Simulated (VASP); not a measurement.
Input of a VASP 6.6.1 run:

The input INCAR:

```
ALGO = Normal
EDIFF = 1E-6
ENCUT = 520
GGA = PE
ISIF = 2
ISMEAR = -1
LASPH = T
LCHARG = F
LREAL = Auto
LWAVE = F
NBANDS = 360
NELECT = 610.0
NELM = 60
PREC = Accurate
SIGMA = 0.01
```

KPOINTS

```
k-points
0
Gamma
  1 1 1
```

POSCAR

```
LiHf16Si16O64
1.0
   -6.6465279200      6.6465279200      6.0147349600
    6.6465279200     -6.6465279200      6.0147349600
    6.6465279200      6.6465279200     -6.0147349600
Hf Si O Li
16 16 64 1
Direct
   -0.0005175773     -0.0016853298     -0.0008050068
    0.3738535225      0.1223313714      0.2486326726
   -0.0000708487      0.0001558110      0.4999287658
    0.3753157847      0.1276760366      0.7514597938
   -0.0005878252      0.4992463800      0.0001138941
    0.3747567128      0.6234087940      0.2455298495
   -0.0021696879      0.4988628121      0.4996114573
    0.3761214673      0.6259151972      0.7581614131
    0.5003734982      0.0002765242     -0.0002147738
    0.8740809792      0.1236317883      0.2496729902
    0.5018181266      0.0022688823      0.5011424070
    0.8751488005      0.1246702710      0.7499969247
    0.5004022819      0.4991781089      0.0005529955
    0.8731145832      0.6246905158      0.2486270305
    0.5080699607      0.4930943973      0.4993395860
    0.8777594217      0.6259301177      0.7516377814
    0.1222283495      0.3707999375      0.2452773869
    0.2494164452      0.2491791785      0.0000434813
    0.1240781447      0.3745784842      0.7496997771
    0.2500139369      0.2518102131      0.5001808523
    0.1248495316      0.8744782189      0.2501886729
    0.2497051220      0.7505974736      0.0012535869
    0.1253230009      0.8751729316      0.7497972716
    0.2441050657      0.7569309412      0.5014668621
    0.6253334906      0.3725305204      0.2475469929
    0.7500624960      0.2494140312     -0.0001336036
    0.6269066007      0.3751261192      0.7521685097
    0.7502008547      0.2496647041      0.4997494241
    0.6245426596      0.8752201592      0.2507516737
    0.7503884483      0.7496584431      0.0000419768
    0.6249819877      0.8749209062      0.7499634486
    0.7491587236      0.7493518320      0.4991740861
    0.0674434251      0.1594937418      0.4066396820
    0.0385980534      0.3799758415      0.3432896134
    0.0316121986      0.1894579961      0.1553592360
    0.2516780665      0.1597109511      0.0929404055
    0.3433766640      0.2482460172      0.4104760460
    0.3066184549      0.4611790785      0.3402061237
    0.1245194191      0.4638088236      0.1559198295
    0.3408206711      0.4323029469      0.0920821378
    0.0670663974      0.1587840592      0.9077963822
    0.0344270235      0.3766459275      0.8422927831
    0.0336207693      0.1922613426      0.6573751066
    0.2525066530      0.1636777927      0.5945339503
    0.3406400631      0.2488195656      0.9085952203
    0.3073674312      0.4653432213      0.8426252876
    0.1247939764      0.4671881599      0.6591239144
    0.3387631940      0.4356054863      0.5881762699
    0.0634762766      0.6619097818      0.4096486215
    0.0348769966      0.8772942808      0.3425450141
    0.0338875145      0.6917622052      0.1582840714
    0.2517419646      0.6603638846      0.0933218076
    0.3376798896      0.7410003198      0.4133805700
    0.3075262525      0.9623330257      0.3411077975
    0.1239916037      0.9654868276      0.1584688295
    0.3401723531      0.9326991652      0.0919639558
    0.0676741413      0.6595003621      0.9085517390
    0.0349354191      0.8760849737      0.8421347307
    0.0351663717      0.6922073941      0.6583012293
    0.2525347870      0.6645360654      0.5933571705
    0.3405483208      0.7485588689      0.9096071773
    0.3079260931      0.9650408382      0.8411106622
    0.1232730275      0.9658714590      0.6579284782
    0.3387745221      0.9375084096      0.5902074808
    0.5674570738      0.1586549093      0.4074101595
    0.5353805373      0.3737237275      0.3404537718
    0.5336080038      0.1904484584      0.1560222890
    0.7516688973      0.1593727320      0.0925335765
    0.8416922905      0.2492729029      0.4083371096
    0.8071727347      0.4635459528      0.3407142838
    0.6228017966      0.4642891848      0.1571517509
    0.8407069158      0.4321053072      0.0921390849
    0.5674131289      0.1586255585      0.9071828288
    0.5356618351      0.3772210653      0.8432878139
    0.5358783660      0.1934209164      0.6583962413
    0.7512325227      0.1588795607      0.5916377013
    0.8408841452      0.2476256729      0.9081439321
    0.8090115680      0.4658572885      0.8431214865
    0.6254176359      0.4661507957      0.6602759445
    0.8402275152      0.4323461322      0.5918565373
    0.5658341512      0.6565077340      0.4071998993
    0.5325594332      0.8741033983      0.3423437812
    0.5338810224      0.6922734211      0.1572785840
    0.7505833876      0.6589885719      0.0918414106
    0.8392710611      0.7478964355      0.4068471588
    0.8070764472      0.9657812647      0.3425659273
    0.6226762798      0.9655919386      0.1586565968
    0.8395781453      0.9315949106      0.0917776932
    0.5673936048      0.6579642015      0.9067251462
    0.5353188528      0.8742010522      0.8430916213
    0.5294643160      0.6909071795      0.6510303653
    0.7520735704      0.6578413626      0.5909932294
    0.8406185513      0.7476596399      0.9078458817
    0.8067043616      0.9624123511      0.8401713748
    0.6219509041      0.9660098665      0.6587590623
    0.8391613165      0.9317200189      0.5916243860
    0.3466843057      0.6116406891      0.4974021083
```

Potentials or basis: VASP PAW PBE potentials, release 64 (Hf_pv, Si, O, Li_sv).

Run with:

```console
$ cat potpaw_PBE.64/Hf_pv/POTCAR potpaw_PBE.64/Si/POTCAR potpaw_PBE.64/O/POTCAR potpaw_PBE.64/Li_sv/POTCAR > POTCAR
$ mpirun -np 1 vasp_gam > vasp.out
```

Problem. Predict the largest force.

Solution. 0.198 eV/Å.

Forces in eV/Å, atoms in the order of the input:
```
Hf   0.000 -0.002  0.000
Hf  -0.012 -0.001 -0.002
Hf   0.000 -0.002 -0.004
Hf   0.004 -0.005  0.000
Hf  -0.002 -0.006 -0.002
Hf  -0.041 -0.023  0.025
Hf   0.009 -0.010 -0.016
Hf   0.028  0.030 -0.020
Hf   0.009  0.002 -0.002
Hf  -0.012  0.001 -0.011
Hf   0.024 -0.001  0.023
Hf  -0.003  0.004  0.005
Hf  -0.006  0.006  0.000
Hf   0.004 -0.004 -0.002
Hf  -0.045  0.046  0.001
Hf   0.003  0.008  0.003
Si  -0.004  0.005 -0.002
Si   0.003 -0.002 -0.001
Si   0.001  0.001  0.004
Si  -0.004  0.004  0.000
Si  -0.001  0.002  0.002
Si  -0.003  0.001  0.000
Si   0.000 -0.001 -0.008
Si   0.016 -0.014 -0.005
Si   0.004 -0.001 -0.004
Si  -0.001  0.002 -0.004
Si   0.005 -0.003  0.003
Si  -0.001  0.001  0.002
Si  -0.002  0.000 -0.004
Si  -0.003 -0.003 -0.005
Si  -0.001  0.009 -0.002
Si   0.000  0.004 -0.004
O    0.004 -0.125 -0.131
O    0.128 -0.013 -0.135
O   -0.127  0.009 -0.131
O   -0.004  0.127 -0.133
O   -0.112  0.002  0.136
O   -0.019  0.093  0.105
O    0.008 -0.118  0.131
O    0.132  0.001  0.129
O   -0.001 -0.127 -0.132
O    0.127  0.000 -0.130
O   -0.126  0.002 -0.131
O   -0.005  0.128 -0.134
O   -0.127  0.000  0.134
O   -0.002  0.111  0.141
O   -0.003 -0.121  0.131
O    0.116  0.023  0.112
O   -0.005 -0.139 -0.137
O    0.128 -0.004 -0.130
O   -0.125 -0.001 -0.135
O   -0.008  0.134 -0.130
O   -0.111 -0.016  0.122
O    0.002  0.125  0.129
O   -0.002 -0.124  0.133
O    0.132 -0.001  0.132
O   -0.002 -0.135 -0.133
O    0.125  0.001 -0.135
O   -0.128  0.003 -0.128
O    0.004  0.092 -0.122
O   -0.145  0.002  0.127
O    0.001  0.126  0.127
O    0.000 -0.128  0.126
O    0.137  0.005  0.136
O    0.000 -0.120 -0.138
O    0.144  0.007 -0.136
O   -0.134 -0.001 -0.129
O   -0.005  0.123 -0.135
O   -0.120  0.000  0.134
O    0.005  0.134  0.126
O    0.001 -0.132  0.131
O    0.122  0.000  0.132
O    0.001 -0.121 -0.132
O    0.124 -0.001 -0.135
O   -0.139  0.001 -0.134
O    0.000  0.122 -0.141
O   -0.123 -0.001  0.132
O    0.000  0.134  0.128
O   -0.012 -0.140  0.131
O    0.120  0.002  0.135
O    0.003 -0.125 -0.128
O    0.116  0.000 -0.129
O   -0.116  0.000 -0.137
O    0.001  0.127 -0.139
O   -0.127 -0.006  0.127
O    0.001  0.128  0.134
O   -0.002 -0.127  0.133
O    0.131 -0.001  0.135
O    0.005 -0.136 -0.132
O    0.119 -0.007 -0.136
O   -0.094  0.044 -0.088
O   -0.005  0.109 -0.141
O   -0.122 -0.001  0.136
O    0.007  0.133  0.135
O   -0.003 -0.133  0.127
O    0.128  0.001  0.127
Li   0.011  0.005  0.097
```

Caveat: the k points lie up to 0.70 Å⁻¹ apart; the cell carries a net charge on a neutralising background, which shifts energy and pressure.

The PBE single point behind this (97 atoms in its input) took 13 min of wall time on one MPI rank of Intel Xeon Platinum 8259CL (Skylake/Cascade Lake). The host was shared, so the time is rough.
